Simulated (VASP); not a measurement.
# MnSbBrF2 (C2/m) in VASP: a series of runs

MnSbBrF2 is run at these levels: PBE, PBE+U; tasks: single point.

Everything below comes from runs of VASP 6.6.1. Logs are shortened: lines on timing, memory, paths and dates and some standing lists are left out, and cuts for length are marked.

## (1) The cell of the first run

The structure is monoclinic, space group C2/m (No. 12). Conventional cell: a = 11.973 Å, b = 3.639 Å, c = 9.059 Å, α = 90.00°, β = 91.00°, γ = 90.00°. Mn (site symmetry 2/m) has 2 F at 2.48 Å and 4 Br at 2.51 Å within 3.3 Å. Mn (site symmetry 2/m) has 6 F at 2.40 to 2.51 Å within 3.2 Å. Sb (site symmetry m) has 5 F at 2.33 to 2.85 Å within 3.1 Å. Within 3.3 Å of F (site symmetry m) lie 2 Mn at 2.40 to 2.48 Å and 2 Sb at 2.46 Å and 2 F at 3.29 Å. Within 3.1 Å of F (site symmetry m) lie 3 Sb at 2.33 to 2.85 Å and 2 Mn at 2.51 Å. Within 3.7 Å of Br (site symmetry m) lie 2 Mn at 2.51 Å and 3 Sb at 3.42 to 3.54 Å and 5 F at 3.45 to 3.56 Å and 5 Br at 3.47 to 3.64 Å.

## (2) Single point, PBE

Input file INCAR:

```
ALGO = Normal
EDIFF = 1E-6
ENCUT = 520
GGA = PE
ISIF = 2
ISMEAR = -1
LASPH = T
LCHARG = F
LREAL = F
LWAVE = F
NBANDS = 50
NELM = 60
PREC = Accurate
SIGMA = 0.0767
```

Input file KPOINTS:

```
k-points
0
Gamma
  5 5 2
```

Input file POSCAR:

```
MnSbBrF2
1.0
    0.0000000000      3.6394180000      0.0000000000
    5.9866250000     -1.8197090000      0.0000000000
    0.1580930000      0.0000000000     -9.0572370000
Mn Sb F Br
2 2 4 2
Direct
    0.0000000000      0.0000000000      0.5000000000
    0.0000000000      0.0000000000      0.0000000000
    0.2910000000      0.5820000000      0.8094000000
    0.7090000000      0.4180000000      0.1906000000
    0.9240000000      0.8480000000      0.7570000000
    0.0760000000      0.1520000000      0.2430000000
    0.3600000000      0.7200000000      0.0488400000
    0.6400000000      0.2800000000      0.9511600000
    0.3660000000      0.7320000000      0.4299000000
    0.6340000000      0.2680000000      0.5701000000
```

Potentials or basis: VASP PAW PBE potentials, release 64 (Mn_pv, Sb, F, Br).

Launch:

```console
cat potpaw_PBE.64/Mn_pv/POTCAR potpaw_PBE.64/Sb/POTCAR potpaw_PBE.64/F/POTCAR potpaw_PBE.64/Br/POTCAR > POTCAR
mpirun -np 1 vasp_std > vasp.out
```

OUTCAR:

```text
EDIFF = 1E-6
   ENCUT = 520
   GGA = PE
   ISIF = 2
   ISMEAR = -1
   LASPH = T
   LREAL = F
   NELM = 60
   PREC = Accurate

 ion  position               nearest neighbor table
   1  0.000  0.000  0.500-   5 2.48   6 2.48  10 2.51   9 2.51  10 2.51   9 2.51
   2  0.000  0.000  0.000-   5 2.40   6 2.40   8 2.51   7 2.51   8 2.51   7 2.51
   3  0.291  0.582  0.809-   7 2.33   5 2.46   5 2.46
   4  0.709  0.418  0.191-   8 2.33   6 2.46   6 2.46
   5  0.924  0.848  0.757-   2 2.40   3 2.46   3 2.46   1 2.48
   6  0.076  0.152  0.243-   2 2.40   4 2.46   4 2.46   1 2.48
   7  0.360  0.720  0.049-   3 2.33   2 2.51   2 2.51
   8  0.640  0.280  0.951-   4 2.33   2 2.51   2 2.51
   9  0.366  0.732  0.430-   1 2.51   1 2.51
  10  0.634  0.268  0.570-   1 2.51   1 2.51

  LATTYP: Found a base centered monoclinic cell.
 ALAT       =    11.9732500000
 B/A-ratio  =     0.3039624162
 C/A-ratio  =     0.7565712436
 COS(beta)  =    -0.0174522233

  Lattice vectors:

 A1 = (  -5.9866250000,  -1.8197090000,   0.0000000000)
 A2 = (  -5.9866250000,   1.8197090000,   0.0000000000)
 A3 = (   0.1580930000,   0.0000000000,  -9.0572370000)

Analysis of symmetry for initial positions (statically):
=====================================================================
 Subroutine PRICEL returns:
 Original cell was already a primitive cell.

 Routine SETGRP: Setting up the symmetry group for a
 base centered monoclinic supercell.

 Subroutine GETGRP returns: Found  4 space group operations
 (whereof  4 operations were pure point group operations)
 out of a pool of  4 trial point group operations.

The static configuration has the point symmetry C_2h.

Analysis of symmetry for dynamics (positions and initial velocities):
=====================================================================
 Subroutine PRICEL returns:
 Original cell was already a primitive cell.

 Routine SETGRP: Setting up the symmetry group for a
 base centered monoclinic supercell.

 Subroutine GETGRP returns: Found  4 space group operations
 (whereof  4 operations were pure point group operations)
 out of a pool of  4 trial point group operations.

The dynamic configuration has the point symmetry C_2h.

 Subroutine INISYM returns: Found  4 space group operations
 (whereof  4 operations are pure point group operations),
 and found     1 'primitive' translations

----------------------------------------------------------------------------------------

                                     Primitive cell

  volume of cell :     197.3375

  direct lattice vectors                    reciprocal lattice vectors
     0.000000000  3.639418000  0.000000000     0.083519512  0.274769208  0.001457823
     5.986625000 -1.819709000  0.000000000     0.167039024  0.000000000  0.002915646
     0.158093000  0.000000000 -9.057237000     0.000000000  0.000000000 -0.110408947

  length of vectors
     3.639418000  6.257077571  9.058616642     0.287185918  0.167064469  0.110408947

  position of ions in fractional coordinates (direct lattice)
     1.000000000  1.000000000  0.500000000
     0.000000000  0.000000000  0.000000000
     0.291000000  0.582000000  0.809400000
     0.709000000  0.418000000  0.190600000
     0.924000000  0.848000000  0.757000000
     0.076000000  0.152000000  0.243000000
     0.360000000  0.720000000  0.048840000
     0.640000000  0.280000000  0.951160000
     0.366000000  0.732000000  0.429900000
     0.634000000  0.268000000  0.570100000

  ion indices of the primitive-cell ions
   primitive index   ion index
                 1           1
                 2           2
                 3           3
                 4           4
                 5           5
                 6           6
                 7           7
                 8           8
                 9           9
                10          10

----------------------------------------------------------------------------------------

 KPOINTS: k-points

Automatic generation of k-mesh.
 Grid dimensions read from file:
 generate k-points for:    5    5    2

 Generating k-lattice:

  Cartesian coordinates                     Fractional coordinates (reciprocal lattice)
     0.016703902  0.054953842  0.000291565     0.200000000  0.000000000  0.000000000
     0.033407805  0.000000000  0.000583129     0.000000000  0.200000000  0.000000000
     0.000000000  0.000000000 -0.055204474     0.000000000  0.000000000  0.500000000

  Length of vectors
     0.057437184  0.033412894  0.055204474

  Shift w.r.t. Gamma in fractional coordinates (k-lattice)
     0.000000000  0.000000000  0.000000000

 Subroutine IBZKPT returns following result:
 ===========================================

 Found     18 irreducible k-points:

 Following reciprocal coordinates:
            Coordinates               Weight
  0.000000  0.000000  0.000000      1.000000
  0.200000  0.000000 -0.000000      4.000000
  0.400000  0.000000 -0.000000      4.000000
  0.000000  0.200000 -0.000000      2.000000
  0.200000  0.200000  0.000000      4.000000
  0.400000  0.200000 -0.000000      4.000000
[... 10 lines left out ...]
  0.000000  0.400000  0.500000      2.000000
  0.200000  0.400000  0.500000      2.000000
   k-points           NKPTS =     18   k-points in BZ     NKDIM =     18   number of bands    NBANDS=     50
   number of dos      NEDOS =    301   number of ions     NIONS =     10
   total plane-waves  NPLWV =  94080
   dimension x,y,z NGX =    28 NGY =   48 NGZ =   70
   dimension x,y,z NGXF=    56 NGYF=   96 NGZF=  140
   ions per type =               2   2   4   2
   NGX,Y,Z   is equivalent  to a cutoff of  12.79, 12.75, 12.85 a.u.
   NGXF,Y,Z  is equivalent  to a cutoff of  25.58, 25.51, 25.69 a.u.
 SYSTEM =  unknown system
   PREC   = accura    normal or accurate (medium, high low for compatibility)
   ISTART =      0    job   : 0-new  1-cont  2-samecut
   ICHARG =      2    charge: 1-file 2-atom 10-const
   ISPIN  =      1    spin polarized calculation?
   LNONCOLLINEAR =      F non collinear calculations
   LSORBIT =      F    spin-orbit coupling
   LASPH  =      T    aspherical Exc in radial PAW
   ENCUT  =  520.0 eV  38.22 Ry    6.18 a.u.   6.77 11.63 16.84*2*pi/ulx,y,z
   NELM   =     60;   NELMIN=  2; NELMDL= -5     # of ELM steps
   EDIFF  = 0.1E-05   stopping-criterion for ELM
   LREAL  =      F    real-space projection
   EDIFFG = 0.1E-04   stopping-criterion for IOM
   NSW    =      0    number of steps for IOM
   IBRION =     -1    ionic relax: 0-MD 1-quasi-New 2-CG
   NFREE  =      0    steps in history (QN), initial steepest desc. (CG)
   ISIF   =      2    stress and relaxation
   ISYM   =      2    0-nonsym 1-usesym 2-fastsym
   POTIM  = 0.5000    time-step for ionic-motion
   TEBEG  =    0.0;   TEEND  =   0.0 temperature during run
   PSTRESS=    0.0 pullay stress
   NELECT =      78.0000    total number of electrons
   NUPDOWN=      -1.0000    fix difference up-down
   EMIN   =  10.00;   EMAX   =-10.00  energy-range for DOS
   EFERMI =   0.00;   METHOD = LEGACY
   ISMEAR =    -1;   SIGMA  =   0.08  broadening in eV -4-tet -1-fermi 0-gaus
   EFERMI_NEDOS =   21; number of points for ismear=-14 and -15
   IALGO  =     38    algorithm
   IMIX   =      4    mixing-type and parameters
     AMIX     =   0.40;   BMIX     =  1.00
     AMIX_MAG =   1.60;   BMIX_MAG =  1.00
  volume/ion in A,a.u.               =      19.73       133.17
  Fermi-wavevector in a.u.,A,eV,Ry     =   1.201443  2.270398 19.639533  1.443465
  Thomas-Fermi vector in A             =   2.337252
   LORBIT       =      0    0 simple, 1 ext, 2 COOP (PROOUT), +10 PAW based schemes
   GGA     = PE    functional components
[... 5 lines left out ...]
 non-spin polarized calculation
  energy-cutoff  :      520.00
  volume of cell :      197.34
 maximum number of plane-waves:      5326
   NGX = 13   NGY = 23   NGZ = 33

 number of electron      78.0000026 magnetization

 Free energy of the ion-electron system (eV)
  ---------------------------------------------------
  ext. energy  EPLUGINS =         0.00000000
  ---------------------------------------------------
  free energy    TOTEN  =       -40.64844019 eV

  energy without entropy =      -40.25691978  energy(sigma->0) =      -40.45267999

 E-fermi :   4.4780     XC(G=0):  -9.5101

 val. band max:        4.4778975205   @ k =   0.4000   0.2000   0.5000
 cond. band min:       4.4900579903   @ k =   0.2000   0.0000  -0.0000
 fundamental gap:      0.0121604698
 Fermi energy:         4.4779925407

 k-point     1 :       0.0000    0.0000    0.0000
  band No.  band energies     occupation
      1     -43.2526      2.00000
      2     -43.1732      2.00000
      3     -43.1729      2.00000
      4     -43.1372      2.00000
      5     -43.1338      2.00000
      6     -43.1050      2.00000
[... 42 lines left out ...]
     49       7.0126      0.00000
     50       8.9525      0.00000

 k-point     2 :       0.2000    0.0000   -0.0000
  band No.  band energies     occupation
      1     -43.2523      2.00000
      2     -43.1757      2.00000
      3     -43.1727      2.00000
      4     -43.1390      2.00000
      5     -43.1336      2.00000
      6     -43.1048      2.00000
[... 42 lines left out ...]
     49       7.5270      0.00000
     50       9.3571      0.00000

 k-point     3 :       0.4000    0.0000   -0.0000
  band No.  band energies     occupation
      1     -43.2517      2.00000
      2     -43.1797      2.00000
      3     -43.1725      2.00000
      4     -43.1420      2.00000
      5     -43.1333      2.00000
      6     -43.1046      2.00000
[... 42 lines left out ...]
     49       8.1436      0.00000
     50       9.2572      0.00000

 k-point     4 :       0.0000    0.2000   -0.0000
  band No.  band energies     occupation
      1     -43.2526      2.00000
      2     -43.1732      2.00000
      3     -43.1729      2.00000
      4     -43.1372      2.00000
      5     -43.1338      2.00000
      6     -43.1050      2.00000
[... 681 lines left out ...]
 k-point    17 :       0.0000    0.4000    0.5000
  band No.  band energies     occupation
      1     -43.2526      2.00000
      2     -43.1732      2.00000
      3     -43.1729      2.00000
      4     -43.1372      2.00000
      5     -43.1338      2.00000
      6     -43.1050      2.00000
[... 42 lines left out ...]
     49       7.7801      0.00000
     50       9.5834      0.00000

 k-point    18 :       0.2000    0.4000    0.5000
  band No.  band energies     occupation
      1     -43.2523      2.00000
      2     -43.1757      2.00000
      3     -43.1727      2.00000
      4     -43.1390      2.00000
      5     -43.1336      2.00000
      6     -43.1048      2.00000
[... 42 lines left out ...]
     49       8.0342      0.00000
     50       9.5332      0.00000

------------------------ aborting loop because EDIFF is reached ----------------------------------------

  FORCE on cell =-STRESS in cart. coord.  units (eV):
  Direction    XX          YY          ZZ          XY          YZ          ZX
  --------------------------------------------------------------------------------------
  -------------------------------------------------------------------------------------
  Total       -4.0136844     -7.7426525     -7.4697067      0.0000000      0.0000000      1.4915760
  in kB      -32.5869770    -62.8623520    -60.6463136      0.0000000      0.0000000     12.1100583
  external PRESSURE =     -52.0318809 kB  Pullay stress =       0.0000000 kB

 VOLUME and BASIS-vectors are now :
 -----------------------------------------------------------------------------
  energy-cutoff  :      520.00
  volume of cell :      197.34
      direct lattice vectors                 reciprocal lattice vectors
     0.000000000  3.639418000  0.000000000     0.083519512  0.274769208  0.001457823
     5.986625000 -1.819709000  0.000000000     0.167039024  0.000000000  0.002915646
     0.158093000  0.000000000 -9.057237000     0.000000000  0.000000000 -0.110408947

 POSITION                                       TOTAL-FORCE (eV/Angst)
 -----------------------------------------------------------------------------------
      0.07905      0.00000     -4.52862        -0.000000      0.000000      0.000000
      0.00000      0.00000      0.00000         0.000000      0.000000      0.000000
      3.61218     -0.00000     -7.33093        -0.199776     -0.000000     -0.594266
      2.53254      1.81971     -1.72631         0.199776      0.000000      0.594266
      5.19633      1.81971     -6.85633         0.882257     -0.000000      0.069617
      0.94838      0.00000     -2.20091        -0.882257     -0.000000     -0.069617
      4.31809      0.00000     -0.44236         0.883320     -0.000000      0.548636
      1.82663      1.81971     -8.61488        -0.883320      0.000000     -0.548636
      4.45017      0.00000     -3.89371         0.820040      0.000000     -0.450614
      1.69454      1.81971     -5.16353        -0.820040     -0.000000      0.450614
 -----------------------------------------------------------------------------------
    total drift:                                0.000000      0.000000      0.000000

  FREE ENERGIE OF THE ION-ELECTRON SYSTEM (eV)
  ---------------------------------------------------
  free  energy   TOTEN  =       -40.6484401879 eV

  energy  without entropy=      -40.2569197839  energy(sigma->0) =      -40.45267999
```

Wall time 3.3 min (1 thread of Intel Xeon Platinum 8488C (Sapphire Rapids), shared host); peak memory 0.39 GiB.

What came out:

* Free energy: -40.6484 eV
* Pressure: -5.2 GPa
* Largest force: 1.040 eV/Å
* Band gap on the k mesh: zero (bands 39 and 40 overlap by 0.02 eV)

Forces in eV/Å, atoms in the order of the input:
```
Mn   0.000  0.000  0.000
Mn   0.000  0.000  0.000
Sb  -0.200  0.000 -0.594
Sb   0.200  0.000  0.594
F    0.882  0.000  0.070
F   -0.882  0.000 -0.070
F    0.883  0.000  0.549
F   -0.883  0.000 -0.549
Br   0.820  0.000 -0.451
Br  -0.820  0.000  0.451
```

Levels at points of the mesh, in eV from the Fermi level:
| k point | band 35 | band 36 | band 37 | band 38 | band 39 | band 40 | band 41 | band 42 | band 43 | band 44 |
| --- | --- | --- | --- | --- | --- | --- | --- | --- | --- | --- |
| (0.00, 0.00, 0.00) | -0.43 | -0.40 | -0.24 | -0.21 | -0.06 | 0.02 | 0.10 | 0.29 | 0.76 | 0.87 |
| (0.00, 0.00, 0.50) | -0.44 | -0.35 | -0.20 | -0.17 | -0.07 | 0.07 | 0.29 | 0.54 | 0.70 | 0.75 |

Caveat: the k points lie up to 0.36 Å⁻¹ apart; spin-orbit coupling is left out, which moves the levels of the heavy elements; the run has no spin polarisation; semilocal functionals often make such compounds metallic where correlation or magnetic order opens a gap, which also shifts bond lengths; forces of over 1 eV/Å act on the atoms, so gaps and moduli don't describe the material at rest. Spin polarisation is off, so any magnetic state and its effect on volume and gap are missing.

(Continued in part 2 of 2.)

The gap in the log of VASP goes by the Fermi energy; the results here count the filled bands.